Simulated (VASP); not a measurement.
# TiC (Fm-3m) in VASP: a series of runs

Runs on TiC. Level: PBEsol. Tasks: vibrations by perturbation theory, elastic constants.

Program: VASP 6.6.1. These are calculated values, not measurements. Logs are shortened: lines on timing, memory, paths and dates and some standing lists are left out, and cuts for length are marked.

## (1) The cell of the first run

The structure is cubic, space group Fm-3m (No. 225). Conventional cell: a = 4.331 Å, b = 4.331 Å, c = 4.331 Å, α = 90.00°, β = 90.00°, γ = 90.00°. Ti (site symmetry m-3m) has 6 C at 2.17 Å within 2.9 Å. Within 2.9 Å of C (site symmetry m-3m) lie 6 Ti at 2.17 Å.

## (2) Vibrations by perturbation theory, PBEsol

Input file INCAR:

```
SYSTEM = TiC
PREC     = Accurate       ! precision mode
ENCUT    = 520            ! plane-wave cutoff, eV
EDIFF    = 1E-8           ! SCF threshold, eV
ISMEAR   = -1             ! smearing method
SIGMA    = 0.05           ! smearing width, eV
LREAL    = .FALSE.        ! projectors in reciprocal space
LASPH    = .TRUE.         ! aspherical terms in the spheres
NELM     = 60             ! most SCF steps
ALGO     = Normal         ! electronic algorithm
ISIF     = 2              ! what is computed and relaxed
LWAVE    = .FALSE.        ! write WAVECAR
LCHARG   = .FALSE.        ! write CHGCAR
GGA      = PS             ! functional
IBRION   = 8              ! ionic algorithm
NSW      = 1              ! ionic steps
```

Input file KPOINTS:

```
regular mesh
0
G
  10 10 10
  0 0 0
```

Input file POSCAR:

```
TiC
1.0
    0.0000000000      2.1657188437      2.1657188437
    2.1657188437      0.0000000000      2.1657188437
    2.1657188437      2.1657188437      0.0000000000
Ti C
1 1
Direct
    0.0000000000      0.0000000000      0.0000000000
    0.5000000000      0.5000000000      0.5000000000
```

Potentials or basis: VASP PAW PBE potentials, release 64 (Ti_sv, C).

The run is started by

```console
$ cat potpaw_PBE.64/Ti_sv/POTCAR potpaw_PBE.64/C/POTCAR > POTCAR
$ mpirun -np 1 vasp_std > vasp.out
```

OUTCAR:

```text
SYSTEM = TiC
   PREC = Accurate
   ENCUT = 520
   EDIFF = 1E-8
   ISMEAR = -1
   LREAL = .FALSE.
   LASPH = .TRUE.
   NELM = 60
   ISIF = 2
   GGA = PS
   IBRION = 8
   NSW = 1

 ion  position               nearest neighbor table
   1  0.000  0.000  0.000-   2 2.17   2 2.17   2 2.17   2 2.17   2 2.17   2 2.17
   2  0.500  0.500  0.500-   1 2.17   1 2.17   1 2.17   1 2.17   1 2.17   1 2.17

  LATTYP: Found a face centered cubic cell.
 ALAT       =     4.3314376874

  Lattice vectors:

 A1 = (   0.0000000000,   2.1657188437,   2.1657188437)
 A2 = (   2.1657188437,   0.0000000000,   2.1657188437)
 A3 = (   2.1657188437,   2.1657188437,   0.0000000000)

Analysis of symmetry for initial positions (statically):
=====================================================================
 Subroutine PRICEL returns:
 Original cell was already a primitive cell.

 Routine SETGRP: Setting up the symmetry group for a
 face centered cubic supercell.

 Subroutine GETGRP returns: Found 48 space group operations
[... 9 lines left out ...]

 Routine SETGRP: Setting up the symmetry group for a
 face centered cubic supercell.

 Subroutine GETGRP returns: Found 48 space group operations
[... 11 lines left out ...]
                                     Primitive cell

  volume of cell :      20.3159

  direct lattice vectors                    reciprocal lattice vectors
     0.000000000  2.165718844  2.165718844    -0.230870227  0.230870227  0.230870227
     2.165718844  0.000000000  2.165718844     0.230870227 -0.230870227  0.230870227
     2.165718844  2.165718844  0.000000000     0.230870227  0.230870227 -0.230870227

  length of vectors
     3.062788961  3.062788961  3.062788961     0.399878962  0.399878962  0.399878962

  position of ions in fractional coordinates (direct lattice)
[... 8 lines left out ...]
----------------------------------------------------------------------------------------

 KPOINTS: regular mesh

Automatic generation of k-mesh.
 Grid dimensions read from file:
 generate k-points for:   10   10   10

 Generating k-lattice:

  Cartesian coordinates                     Fractional coordinates (reciprocal lattice)
    -0.023087023  0.023087023  0.023087023     0.100000000  0.000000000  0.000000000
     0.023087023 -0.023087023  0.023087023     0.000000000  0.100000000  0.000000000
     0.023087023  0.023087023 -0.023087023     0.000000000  0.000000000  0.100000000

  Length of vectors
     0.039987896  0.039987896  0.039987896

  Shift w.r.t. Gamma in fractional coordinates (k-lattice)
     0.000000000  0.000000000  0.000000000

 Subroutine IBZKPT returns following result:
 ===========================================

 Found     47 irreducible k-points:

 Following reciprocal coordinates:
            Coordinates               Weight
  0.000000  0.000000  0.000000      1.000000
  0.100000  0.000000  0.000000      8.000000
  0.200000  0.000000  0.000000      8.000000
  0.300000  0.000000  0.000000      8.000000
  0.400000  0.000000  0.000000      8.000000
  0.500000  0.000000  0.000000      4.000000
[... 16 lines left out ...]
  0.300000  0.300000  0.000000      6.000000
  0.400000  0.300000  0.000000     24.000000
 [... further k-points ...]
   k-points           NKPTS =     47   k-points in BZ     NKDIM =     47   number of bands    NBANDS=     12
   number of dos      NEDOS =    301   number of ions     NIONS =      2
   total plane-waves  NPLWV =  13824
   dimension x,y,z NGX =    24 NGY =   24 NGZ =   24
   dimension x,y,z NGXF=    48 NGYF=   48 NGZF=   48
   ions per type =               1   1
   NGX,Y,Z   is equivalent  to a cutoff of  13.03, 13.03, 13.03 a.u.
   NGXF,Y,Z  is equivalent  to a cutoff of  26.05, 26.05, 26.05 a.u.
 SYSTEM =  TiC
   PREC   = accura    normal or accurate (medium, high low for compatibility)
   ISTART =      0    job   : 0-new  1-cont  2-samecut
   ICHARG =      2    charge: 1-file 2-atom 10-const
   ISPIN  =      1    spin polarized calculation?
   LNONCOLLINEAR =      F non collinear calculations
[... 35 lines left out ...]
 non-spin polarized calculation
  energy-cutoff  :      520.00
  volume of cell :       20.32
 maximum number of plane-waves:       568
   NGX = 11   NGY = 11   NGZ = 11

--------------------------------------- Ionic step        1  -------------------------------------------

 number of electron      16.0000000 magnetization

 Free energy of the ion-electron system (eV)
  ---------------------------------------------------
  ext. energy  EPLUGINS =         0.00000000
  ---------------------------------------------------
  free energy    TOTEN  =       -19.79214032 eV

  energy without entropy =      -19.78955320  energy(sigma->0) =      -19.79084676

 E-fermi :   9.3468     XC(G=0): -12.8602

 val. band max:        9.3415683144   @ k =   0.1000   0.0000   0.0000
 cond. band min:       9.4351825638   @ k =   0.1000   0.1000   0.0000
 fundamental gap:      0.0936142495
 Fermi energy:         9.3468284798

 k-point     1 :       0.0000    0.0000    0.0000
  band No.  band energies     occupation
      1     -47.0312      2.00000
      2     -23.1576      2.00000
      3     -23.1576      2.00000
      4     -23.1576      2.00000
      5      -3.0652      2.00000
      6       9.9635      0.00001
      7       9.9635      0.00001
      8       9.9635      0.00001
      9      11.0071      0.00000
     10      11.0071      0.00000
     11      11.0071      0.00000
     12      11.0256      0.00000
[... 331 lines left out ...]
 k-point    24 :       0.4000    0.3000    0.0000
  band No.  band energies     occupation
      1     -46.9511      2.00000
      2     -23.5231      2.00000
      3     -23.3033      2.00000
      4     -23.2881      2.00000
      5      -0.8207      2.00000
      6       5.3617      2.00000
      7       7.4777      2.00000
      8       8.5529      2.00000
      9       9.5077      0.07705
     10      12.1752      0.00000
     11      13.1474      0.00000
     12      13.3961      0.00000

 [... further k-points ...]
[... 5 lines left out ...]
  --------------------------------------------------------------------------------------
  -------------------------------------------------------------------------------------
  Total       -0.8142334     -0.8142334     -0.8142334      0.0000000      0.0000000     -0.0000000
  in kB      -64.2130429    -64.2130429    -64.2130429      0.0000000      0.0000000     -0.0000000
  external PRESSURE =     -64.2130429 kB  Pullay stress =       0.0000000 kB

 VOLUME and BASIS-vectors are now :
 -----------------------------------------------------------------------------
  energy-cutoff  :      520.00
  volume of cell :       20.32
      direct lattice vectors                 reciprocal lattice vectors
     0.000000000  2.165718844  2.165718844    -0.230870227  0.230870227  0.230870227
     2.165718844  0.000000000  2.165718844     0.230870227 -0.230870227  0.230870227
     2.165718844  2.165718844  0.000000000     0.230870227  0.230870227 -0.230870227

 POSITION                                       TOTAL-FORCE (eV/Angst)
 -----------------------------------------------------------------------------------
      0.00000      0.00000      0.00000         0.000000      0.000000     -0.000000
      2.16572      2.16572      2.16572         0.000000      0.000000      0.000000
 -----------------------------------------------------------------------------------
    total drift:                                0.000000     -0.000000     -0.000000

  FREE ENERGIE OF THE ION-ELECTRON SYSTEM (eV)
  ---------------------------------------------------
  free  energy   TOTEN  =       -19.7921403193 eV

  energy  without entropy=      -19.7895531998  energy(sigma->0) =      -19.79084676

[... ionic steps 2 to 3 ...]

--------------------------------------- Ionic step        4  -------------------------------------------

------------------------ aborting loop because EDIFF is reached ----------------------------------------

[... ionic steps 5 to 6 ...]

--------------------------------------- Ionic step        7  -------------------------------------------

 Free energy of the ion-electron system (eV)
  ---------------------------------------------------
  ---------------------------------------------------
  free energy    TOTEN  =        -0.11757538 eV

  energy without entropy =       -0.11757539

------------------------ aborting loop because EDIFF is reached ----------------------------------------

 INTERNAL STRAIN TENSOR  FOR ION    2  DIRECTION 1   (eV/Angst):
 -----------------------------------------------------------------------------
    -0.01177 -0.00000  0.00000
     0.00000  0.00226  0.00000
     0.00000  0.00000  0.00226

 INTERNAL STRAIN TENSOR FOR ION    2 for displacements in x,y,z  (eV/Angst):
          X           Y           Z          XY          YZ          ZX
  --------------------------------------------------------------------------------
  x     0.00000     0.00000     0.00000     0.00000     0.00000     0.00000
  y     0.00000     0.00000     0.00000     0.00000     0.00000     0.00000
  z     0.00000     0.00000     0.00000     0.00000     0.00000     0.00000

 SECOND DERIVATIVES (NOT SYMMETRIZED)
 ------------------------------------
               1X          1Y          1Z          2X          2Y          2Z
  1X    -9.529543    0.000000    0.000000    9.529543    0.000000    0.000000
  1Y     0.000000   -9.529543    0.000000    0.000000    9.529543    0.000000
  1Z     0.000000    0.000000   -9.529543    0.000000    0.000000    9.529543
  2X     9.479619    0.000000    0.000000   -9.479619    0.000000    0.000000
  2Y     0.000000    9.479619    0.000000    0.000000   -9.479619    0.000000
  2Z     0.000000    0.000000    9.479619    0.000000    0.000000   -9.479619

 Eigenvectors and eigenvalues of the dynamical matrix
 ----------------------------------------------------

   1 f  =   15.541387 THz    97.649413 2PiTHz  518.404862 cm-1    64.273982 meV
             X         Y         Z           dx          dy          dz
      0.000000  0.000000  0.000000    -0.448767    0.000000    0.000000
      2.165719  2.165719  2.165719     0.893649    0.000000    0.000000
[... 21 lines left out ...]
   6 f/i=    0.016369 THz     0.102850 2PiTHz    0.546013 cm-1     0.067697 meV
             X         Y         Z           dx          dy          dz
      0.000000  0.000000  0.000000     0.000000   -0.209388   -0.868772
      2.165719  2.165719  2.165719     0.000000   -0.105149   -0.436274

--------------------------------------------------------------------------------------------------------

 ELASTIC MODULI CONTR FROM IONIC RELAXATION (kBar)
 Direction    XX          YY          ZZ          XY          YZ          ZX
 --------------------------------------------------------------------------------
 XX           0.0000      0.0000      0.0000      0.0000      0.0000      0.0000
 YY           0.0000      0.0000      0.0000      0.0000      0.0000      0.0000
 ZZ           0.0000      0.0000      0.0000      0.0000      0.0000      0.0000
 XY           0.0000      0.0000      0.0000      0.0000      0.0000      0.0000
 YZ           0.0000      0.0000      0.0000      0.0000      0.0000      0.0000
 ZX           0.0000      0.0000      0.0000      0.0000      0.0000      0.0000
 --------------------------------------------------------------------------------
```

Run time: 2.6 min. Hardware: 1 thread of Intel Xeon Platinum 8488C (Sapphire Rapids), shared host; peak memory 0.2 GiB.

Results:

- Highest phonon frequency at Γ, LO-TO splitting left out: 518 cm⁻¹

Phonon frequencies in cm⁻¹ (negative: imaginary):
| q point | frequencies |
| --- | --- |
| (0.000, 0.000, 0.000) | -1 -1 -1 518 518 518 |

Caveat: the cell wasn't relaxed at this level first, which shifts response properties; the PAW data sets were made with another functional, which shifts forces and pressure a little.

## (3) Elastic constants, PBEsol

Input file INCAR:

```
  PREC = Accurate
  ENCUT = 600
  EDIFF = 1E-8
  ISMEAR = -1
  SIGMA = 0.05
  LREAL = False
  LASPH = True
  NELM = 60
  ALGO = Normal
  ISIF = 3
  LWAVE = False
  LCHARG = False
  GGA = PS
  IBRION = 6
  NFREE = 2
  POTIM = 0.015
  NSW = 1
```

Input file KPOINTS:

```
regular mesh
0
Gamma
  10 10 10
```

POSCAR is that of step 2.

Potentials or basis: VASP PAW PBE potentials, release 64 (Ti_sv, C).

The run is started by

```console
$ cat potpaw_PBE.64/Ti_sv/POTCAR potpaw_PBE.64/C/POTCAR > POTCAR
$ mpirun -np 1 vasp_std > vasp.out
```

Wall time 8.2 min (1 thread of Intel Xeon Platinum 8488C (Sapphire Rapids), shared host); peak memory 0.29 GiB.

It converged, with:

- Elastic constants C11, C12, C44: 497, 110, 170 GPa
- Voigt bulk modulus: 239 GPa
- Highest phonon frequency at Γ, LO-TO splitting left out: 517 cm⁻¹

Phonon frequencies in cm⁻¹ (negative: imaginary):
```csv
q point,frequencies
"(0.000, 0.000, 0.000)",0 0 0 517 517 517
```

Elastic tensor in Voigt notation (GPa, in the Cartesian axes of the cell as first typed):
```
497 110 110   0   0   0
110 497 110   0   0   0
110 110 497   0   0   0
  0   0   0 170   0   0
  0   0   0   0 170   0
  0   0   0   0   0 170
```

Clamped-ion elastic tensor (GPa):
```
497 110 110   0   0   0
110 497 110   0   0   0
110 110 497   0   0   0
  0   0   0 170   0   0
  0   0   0   0 170   0
  0   0   0   0   0 170
```

Pressure term: the cell is under a tension of 6.5 GPa (a pressure of −6.5 GPa), the mean of the first three numbers on the first "in kB" line of OUTCAR. That line isn't among those quoted here. By the convention of its IBRION = 6 tables, VASP leaves the pressure out of the nine constants of the upper-left block (C11, C12, …, C33). The slopes of stress against strain, which give the moduli and decide stability, include it. So 6.5 GPa was taken from those nine, and the others, such as C44, are unchanged. That makes C11 497 GPa in place of 504, and the Voigt bulk modulus 239 GPa in place of 246.

Caveat: the cell is under stress, which shifts elastic constants; the PAW data sets were made with another functional, which shifts forces and pressure a little.
